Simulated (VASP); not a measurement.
# Ge (Fd-3m) in VASP: a series of runs

The runs below take Ge through single point, relaxation of cell and atoms, with PBE.

All numbers are computed with VASP 6.6.1; they aren't measurements. Logs are shortened: lines on timing, memory, paths and dates and some standing lists are left out, and cuts for length are marked.

## (1) The cell of the first run

Symmetry: Fd-3m, No. 227, cubic system. Conventional cell: a = 5.675 Å, b = 5.675 Å, c = 5.675 Å, α = 90.00°, β = 90.00°, γ = 90.00°. Ge (site symmetry -43m) has 4 Ge at 2.46 Å within 3.2 Å.

## (2) Single point, PBE

INCAR

```
SYSTEM = Ge
  PREC = Accurate
  ENCUT = 500
  EDIFF = 1E-6
  ISMEAR = 0
  SIGMA = 0.1
  LREAL = .False.
  LASPH = .True.
  NELM = 120
  ALGO = Normal
  ISIF = 2
  LWAVE = .False.
  LCHARG = .True.
  GGA = PE
  LELF = .True.
  LVHAR = .True.
  NBANDS = 21
  GGA_COMPAT = .False.
```

KPOINTS

```
regular mesh
0
Gamma
  6 6 6
  0 0 0
```

POSCAR

```
Ge
1.0
    0.0000000000      2.8374271100      2.8374271100
    2.8374271100      0.0000000000      2.8374271100
    2.8374271100      2.8374271100      0.0000000000
Ge
2
Direct
    0.0000000000      0.0000000000      0.0000000000
    0.2500000000      0.2500000000      0.2500000000
```

Potentials or basis: VASP PAW PBE potentials, release 64 (Ge_d).

Run with:

```console
cat potpaw_PBE.64/Ge_d/POTCAR > POTCAR
mpirun -np 1 vasp_std > vasp.out
```

OUTCAR:

```text
SYSTEM = Ge
   PREC = Accurate
   ENCUT = 500
   EDIFF = 1E-6
   ISMEAR = 0
   LREAL = .False.
   LASPH = .True.
   NELM = 120
   ISIF = 2
   GGA = PE

 ion  position               nearest neighbor table
   1  0.000  0.000  0.000-   2 2.46   2 2.46   2 2.46   2 2.46
   2  0.250  0.250  0.250-   1 2.46   1 2.46   1 2.46   1 2.46

  LATTYP: Found a face centered cubic cell.
 ALAT       =     5.6748542200

  Lattice vectors:

 A1 = (   0.0000000000,   2.8374271100,   2.8374271100)
 A2 = (   2.8374271100,   0.0000000000,   2.8374271100)
 A3 = (   2.8374271100,   2.8374271100,   0.0000000000)

Analysis of symmetry for initial positions (statically):
=====================================================================
 Subroutine PRICEL returns:
 Original cell was already a primitive cell.

 Routine SETGRP: Setting up the symmetry group for a
 face centered cubic supercell.

 Subroutine GETGRP returns: Found 48 space group operations
 (whereof 24 operations were pure point group operations)
 out of a pool of 48 trial point group operations.

The static configuration has the point symmetry T_d .
 The point group associated with its full space group is O_h .

Analysis of symmetry for dynamics (positions and initial velocities):
=====================================================================
 Subroutine PRICEL returns:
 Original cell was already a primitive cell.

 Routine SETGRP: Setting up the symmetry group for a
 face centered cubic supercell.

 Subroutine GETGRP returns: Found 48 space group operations
 (whereof 24 operations were pure point group operations)
 out of a pool of 48 trial point group operations.

The dynamic configuration has the point symmetry T_d .
 The point group associated with its full space group is O_h .

 Subroutine INISYM returns: Found 48 space group operations
 (whereof 24 operations are pure point group operations),
 and found     1 'primitive' translations

----------------------------------------------------------------------------------------

                                     Primitive cell

  volume of cell :      45.6882

  direct lattice vectors                    reciprocal lattice vectors
     0.000000000  2.837427110  2.837427110    -0.176215980  0.176215980  0.176215980
     2.837427110  0.000000000  2.837427110     0.176215980 -0.176215980  0.176215980
     2.837427110  2.837427110  0.000000000     0.176215980  0.176215980 -0.176215980

  length of vectors
     4.012727901  4.012727901  4.012727901     0.305215031  0.305215031  0.305215031

  position of ions in fractional coordinates (direct lattice)
     0.000000000  0.000000000  0.000000000
     0.250000000  0.250000000  0.250000000

  ion indices of the primitive-cell ions
   primitive index   ion index
                 1           1
                 2           2

----------------------------------------------------------------------------------------

 KPOINTS: regular mesh

Automatic generation of k-mesh.
 Grid dimensions read from file:
 generate k-points for:    6    6    6

 Generating k-lattice:

  Cartesian coordinates                     Fractional coordinates (reciprocal lattice)
    -0.029369330  0.029369330  0.029369330     0.166666667  0.000000000  0.000000000
     0.029369330 -0.029369330  0.029369330     0.000000000  0.166666667  0.000000000
     0.029369330  0.029369330 -0.029369330     0.000000000  0.000000000  0.166666667

  Length of vectors
     0.050869172  0.050869172  0.050869172

  Shift w.r.t. Gamma in fractional coordinates (k-lattice)
     0.000000000  0.000000000  0.000000000

 Subroutine IBZKPT returns following result:
 ===========================================

 Found     16 irreducible k-points:

 Following reciprocal coordinates:
            Coordinates               Weight
  0.000000  0.000000  0.000000      1.000000
  0.166667  0.000000  0.000000      8.000000
  0.333333  0.000000  0.000000      8.000000
  0.500000  0.000000  0.000000      4.000000
  0.166667  0.166667  0.000000      6.000000
  0.333333  0.166667  0.000000     24.000000
[... 8 lines left out ...]
 -0.333333  0.333333  0.166667     24.000000
 -0.333333  0.500000  0.166667     12.000000
   k-points           NKPTS =     16   k-points in BZ     NKDIM =     16   number of bands    NBANDS=     21
   number of dos      NEDOS =    301   number of ions     NIONS =      2
   total plane-waves  NPLWV =  27000
   dimension x,y,z NGX =    30 NGY =   30 NGZ =   30
   dimension x,y,z NGXF=    60 NGYF=   60 NGZF=   60
   ions per type =               2
   NGX,Y,Z   is equivalent  to a cutoff of  12.43, 12.43, 12.43 a.u.
   NGXF,Y,Z  is equivalent  to a cutoff of  24.86, 24.86, 24.86 a.u.
 SYSTEM =  Ge
   PREC   = accura    normal or accurate (medium, high low for compatibility)
   ISTART =      0    job   : 0-new  1-cont  2-samecut
   ICHARG =      2    charge: 1-file 2-atom 10-const
   ISPIN  =      1    spin polarized calculation?
   LNONCOLLINEAR =      F non collinear calculations
   LSORBIT =      F    spin-orbit coupling
   LASPH  =      T    aspherical Exc in radial PAW
   ENCUT  =  500.0 eV  36.75 Ry    6.06 a.u.   7.32  7.32  7.32*2*pi/ulx,y,z
   NELM   =    120;   NELMIN=  2; NELMDL= -5     # of ELM steps
   EDIFF  = 0.1E-05   stopping-criterion for ELM
   LREAL  =      F    real-space projection
   EDIFFG = 0.1E-04   stopping-criterion for IOM
   NSW    =      0    number of steps for IOM
   IBRION =     -1    ionic relax: 0-MD 1-quasi-New 2-CG
   NFREE  =      0    steps in history (QN), initial steepest desc. (CG)
   ISIF   =      2    stress and relaxation
   ISYM   =      2    0-nonsym 1-usesym 2-fastsym
   POTIM  = 0.5000    time-step for ionic-motion
   TEBEG  =    0.0;   TEEND  =   0.0 temperature during run
   PSTRESS=    0.0 pullay stress
   NELECT =      28.0000    total number of electrons
   NUPDOWN=      -1.0000    fix difference up-down
   EMIN   =  10.00;   EMAX   =-10.00  energy-range for DOS
   EFERMI =   0.00;   METHOD = LEGACY
   ISMEAR =     0;   SIGMA  =   0.10  broadening in eV -4-tet -1-fermi 0-gaus
   EFERMI_NEDOS =   21; number of points for ismear=-14 and -15
   IALGO  =     38    algorithm
   IMIX   =      4    mixing-type and parameters
     AMIX     =   0.40;   BMIX     =  1.00
     AMIX_MAG =   1.60;   BMIX_MAG =  1.00
  volume/ion in A,a.u.               =      22.84       154.16
  Fermi-wavevector in a.u.,A,eV,Ry     =   1.390570  2.627796 26.309373  1.933684
  Thomas-Fermi vector in A             =   2.514492
   LORBIT       =      0    0 simple, 1 ext, 2 COOP (PROOUT), +10 PAW based schemes
   GGA     = PE    functional components
   LHFCALC =     F    Hartree Fock is set to
   AEXX    =    0.0000 exact exchange contribution
   IVDW    =     0    specifies the selected vdW correction
   LEPSILON=     F    determine dielectric tensor
   LRPA    =     F    only Hartree local field effects (RPA)
 non-spin polarized calculation
 Gauss-broadening in eV      SIGMA  =   0.10
  energy-cutoff  :      500.00
  volume of cell :       45.69
 maximum number of plane-waves:      1211
 NGX is ok and might be reduce to    30

 number of electron      28.0000014 magnetization

 Free energy of the ion-electron system (eV)
  ---------------------------------------------------
  ext. energy  EPLUGINS =         0.00000000
  ---------------------------------------------------
  free energy    TOTEN  =        -8.97357447 eV

  energy without entropy =       -8.97250151  energy(sigma->0) =       -8.97303799

 E-fermi :   4.9443     XC(G=0):  -9.8745

 val. band max:        4.9143927836   @ k =   0.0000   0.0000   0.0000
 cond. band min:       5.0707955844   @ k =   0.5000   0.0000   0.0000
 fundamental gap:      0.1564028007
 Fermi energy:         4.9443414695

 k-point     1 :       0.0000    0.0000    0.0000
  band No.  band energies     occupation
      1     -19.8844      2.00000
      2     -19.8844      2.00000
      3     -19.8844      2.00000
      4     -19.8490      2.00000
      5     -19.8490      2.00000
      6     -19.6433      2.00000
[... 13 lines left out ...]
     20      14.3678      0.00000
     21      14.3678      0.00000

 k-point     2 :       0.1667    0.0000    0.0000
  band No.  band energies     occupation
      1     -19.8960      2.00000
      2     -19.8960      2.00000
      3     -19.8801      2.00000
      4     -19.8321      2.00000
      5     -19.8321      2.00000
      6     -19.6600      2.00000
[... 13 lines left out ...]
     20      13.2509      0.00000
     21      13.2509      0.00000

 k-point     3 :       0.3333    0.0000    0.0000
  band No.  band energies     occupation
      1     -19.9059      2.00000
      2     -19.9059      2.00000
      3     -19.8716      2.00000
      4     -19.8134      2.00000
      5     -19.8134      2.00000
      6     -19.6740      2.00000
[... 13 lines left out ...]
     20      13.8646      0.00000
     21      13.8646      0.00000

 k-point     4 :       0.5000    0.0000    0.0000
  band No.  band energies     occupation
      1     -19.9083      2.00000
      2     -19.9083      2.00000
      3     -19.8671      2.00000
      4     -19.8082      2.00000
      5     -19.8081      2.00000
      6     -19.6772      2.00000
[... 13 lines left out ...]
     20      15.8952      0.00000
     21      16.0882      0.00000

 k-point     5 :       0.1667    0.1667    0.0000
  band No.  band energies     occupation
      1     -19.8937      2.00000
      2     -19.8937      2.00000
      3     -19.8931      2.00000
      4     -19.8337      2.00000
      5     -19.8125      2.00000
      6     -19.6929      2.00000
[... 13 lines left out ...]
     20      13.2881      0.00000
     21      14.8378      0.00000

 k-point     6 :       0.3333    0.1667    0.0000
  band No.  band energies     occupation
      1     -19.9135      2.00000
      2     -19.9039      2.00000
      3     -19.8740      2.00000
      4     -19.8137      2.00000
      5     -19.7877      2.00000
      6     -19.7176      2.00000
[... 13 lines left out ...]
     20      14.6113      0.00000
     21      15.1660      0.00000

 k-point     7 :       0.5000    0.1667    0.0000
  band No.  band energies     occupation
      1     -19.9244      2.00000
      2     -19.9117      2.00000
      3     -19.8509      2.00000
      4     -19.7951      2.00000
      5     -19.7869      2.00000
      6     -19.7127      2.00000
[... 13 lines left out ...]
     20      15.8820      0.00000
     21      16.1093      0.00000

 k-point     8 :      -0.3333    0.1667    0.0000
  band No.  band energies     occupation
      1     -19.9211      2.00000
      2     -19.9149      2.00000
      3     -19.8470      2.00000
      4     -19.8066      2.00000
      5     -19.7875      2.00000
      6     -19.6999      2.00000
[... 13 lines left out ...]
     20      14.0182      0.00000
     21      15.8906      0.00000

 k-point     9 :      -0.1667    0.1667    0.0000
  band No.  band energies     occupation
      1     -19.9095      2.00000
      2     -19.9050      2.00000
      3     -19.8684      2.00000
      4     -19.8231      2.00000
      5     -19.8057      2.00000
      6     -19.6872      2.00000
[... 13 lines left out ...]
     20      14.2504      0.00000
     21      14.2525      0.00000

 k-point    10 :       0.3333    0.3333    0.0000
  band No.  band energies     occupation
      1     -19.9101      2.00000
      2     -19.9101      2.00000
      3     -19.8795      2.00000
      4     -19.7924      2.00000
      5     -19.7653      2.00000
      6     -19.7477      2.00000
[... 13 lines left out ...]
     20      16.2524      0.00000
     21      16.7046      0.00000

 k-point    11 :       0.5000    0.3333    0.0000
  band No.  band energies     occupation
      1     -19.9269      2.00000
      2     -19.9162      2.00000
      3     -19.8465      2.00000
      4     -19.7835      2.00000
      5     -19.7669      2.00000
      6     -19.7282      2.00000
[... 13 lines left out ...]
     20      16.5374      0.00000
     21      16.8181      0.00000

 k-point    12 :      -0.3333    0.3333    0.0000
  band No.  band energies     occupation
      1     -19.9350      2.00000
      2     -19.9188      2.00000
      3     -19.8313      2.00000
      4     -19.7629      2.00000
      5     -19.7570      2.00000
      6     -19.7437      2.00000
[... 13 lines left out ...]
     20      13.8250      0.00000
     21      18.4019      0.00000

 k-point    13 :       0.5000    0.5000    0.0000
  band No.  band energies     occupation
      1     -19.9176      2.00000
      2     -19.9176      2.00000
      3     -19.8337      2.00000
      4     -19.8337      2.00000
      5     -19.7372      2.00000
      6     -19.7372      2.00000
[... 13 lines left out ...]
     20      16.4359      0.00000
     21      17.7052      0.00000

 k-point    14 :       0.5000    0.3333    0.1667
  band No.  band energies     occupation
      1     -19.9228      2.00000
      2     -19.9198      2.00000
      3     -19.8462      2.00000
      4     -19.7935      2.00000
      5     -19.7601      2.00000
      6     -19.7442      2.00000
[... 13 lines left out ...]
     20      14.8144      0.00000
     21      17.2539      0.00000

 k-point    15 :      -0.3333    0.3333    0.1667
  band No.  band energies     occupation
      1     -19.9326      2.00000
      2     -19.9226      2.00000
      3     -19.8246      2.00000
      4     -19.7759      2.00000
      5     -19.7539      2.00000
      6     -19.7460      2.00000
[... 13 lines left out ...]
     20      16.6550      0.00000
     21      16.7670      0.00000

 k-point    16 :      -0.3333    0.5000    0.1667
  band No.  band energies     occupation
      1     -19.9282      2.00000
      2     -19.9282      2.00000
      3     -19.8048      2.00000
      4     -19.8048      2.00000
      5     -19.7407      2.00000
      6     -19.7407      2.00000
[... 13 lines left out ...]
     20      15.8884      0.00000
     21      17.7964      0.00000

------------------------ aborting loop because EDIFF is reached ----------------------------------------

  FORCE on cell =-STRESS in cart. coord.  units (eV):
  Direction    XX          YY          ZZ          XY          YZ          ZX
  --------------------------------------------------------------------------------------
  -------------------------------------------------------------------------------------
  Total        0.8327025      0.8327025      0.8327025      0.0000000     -0.0000000      0.0000000
  in kB       29.2009063     29.2009063     29.2009063      0.0000000     -0.0000000      0.0000000
  external PRESSURE =      29.2009063 kB  Pullay stress =       0.0000000 kB

 VOLUME and BASIS-vectors are now :
 -----------------------------------------------------------------------------
  energy-cutoff  :      500.00
  volume of cell :       45.69
      direct lattice vectors                 reciprocal lattice vectors
     0.000000000  2.837427110  2.837427110    -0.176215980  0.176215980  0.176215980
     2.837427110  0.000000000  2.837427110     0.176215980 -0.176215980  0.176215980
     2.837427110  2.837427110  0.000000000     0.176215980  0.176215980 -0.176215980

 POSITION                                       TOTAL-FORCE (eV/Angst)
 -----------------------------------------------------------------------------------
      0.00000      0.00000      0.00000         0.000000      0.000000      0.000000
      1.41871      1.41871      1.41871        -0.000000     -0.000000     -0.000000
 -----------------------------------------------------------------------------------
    total drift:                                0.000000      0.000000      0.000000

  FREE ENERGIE OF THE ION-ELECTRON SYSTEM (eV)
  ---------------------------------------------------
  free  energy   TOTEN  =        -8.9735744707 eV

  energy  without entropy=       -8.9725015062  energy(sigma->0) =       -8.97303799
```

It took 18 s on 1 thread of Intel Xeon (Emerald Rapids), shared host; peak memory 0.16 GiB.

What came out:

- Free energy: -8.9736 eV
- Pressure: 2.9 GPa
- Band gap on the k mesh: zero (filled and empty bands touch)

Levels at points of the mesh, in eV from the Fermi level:
```
           k point  band 12  band 13  band 14  band 15  band 16  band 17
(0.00, 0.00, 0.00)    -0.08    -0.03    -0.03    -0.03     2.52     2.52
(0.50, 0.00, 0.00)    -7.59    -1.42    -1.42     0.13     3.71     3.71
(0.50, 0.50, 0.00)    -8.88    -3.07    -3.07     0.73     0.73     9.41
```

Caveat: semilocal functionals underestimate gaps, and a narrow one can read as zero.

## (3) Relaxation of cell and atoms, PBE

INCAR

```
ALGO = Normal
EDIFF = 1E-7
EDIFFG = -0.002
ENCUT = 500
GGA = PE
GGA_COMPAT = False
IBRION = 2
ISIF = 3
ISMEAR = 0
LASPH = True
LCHARG = False
LREAL = False
LWAVE = False
NELM = 120
NELMIN = 4
NSW = 100
PREC = Accurate
SIGMA = 0.1
```

KPOINTS

```
k-points
0
Gamma
  12 12 12
```

POSCAR is that of step 2.

Potentials or basis: VASP PAW PBE potentials, release 64 (Ge_d).

Run with:

```console
cat potpaw_PBE.64/Ge_d/POTCAR > POTCAR
mpirun -np 1 vasp_std > vasp.out
```

It used 160 s of CPU time on 1 thread of Intel Xeon 8481C, on a shared host.

The run converged. Its results:

| Property | Result |
| --- | --- |
| Free energy | -9.0341 eV |
| Relaxed volume | 23.84 Å³/atom |
| Relaxed cell | a = 4.070 Å, b = 4.070 Å, c = 4.070 Å, α = 60.00°, β = 60.00°, γ = 60.00° |
| Space group after relaxing (to 0.1 Å) | Fd-3m (No. 227) |
| Energy gained by relaxing | 8.5 meV/atom |
| Ionic steps | 3 |
| Pressure after relaxing | 0.0 GPa |
| Band gap on the k mesh | zero (filled and empty bands touch) |

Step by step:
| step | energy change (eV) | largest force (eV/Å) | pressure (GPa) | volume (Å³) |
| --- | --- | --- | --- | --- |
| 1 | 0.0000 | 0.0000 | 2.82 | 45.69 |
| 2 | -0.0151 | 0.0000 | -0.89 | 48.40 |
| 3 | -0.0171 | 0.0000 | -0.01 | 47.69 |

Final structure:
```yaml
crystal:
  lattice:
    - [0.00000, 2.87820, 2.87820]
    - [2.87820, 0.00000, 2.87820]
    - [2.87820, 2.87820, 0.00000]
  atoms:
    - { symbol: Ge, position: [0.00000, 0.00000, 0.00000] }
    - { symbol: Ge, position: [0.25000, 0.25000, 0.25000] }
```

Levels at points of the mesh, in eV from the Fermi level:
| k point | band 11 | band 12 | band 13 | band 14 | band 15 | band 16 | band 17 | band 18 |
| --- | --- | --- | --- | --- | --- | --- | --- | --- |
| (0.00, 0.00, 0.00) | -12.37 | -0.41 | 0.02 | 0.02 | 0.02 | 2.55 | 2.55 | 2.55 |
| (0.50, 0.00, 0.00) | -10.41 | -7.35 | -1.31 | -1.31 | 0.05 | 3.74 | 3.74 | 7.12 |
| (0.50, 0.50, 0.00) | -8.68 | -8.68 | -2.88 | -2.88 | 0.83 | 0.83 | 9.11 | 9.11 |

Caveat: semilocal functionals underestimate gaps, and a narrow one can read as zero.

The gap in the log of VASP goes by the Fermi energy; the results here count the filled bands.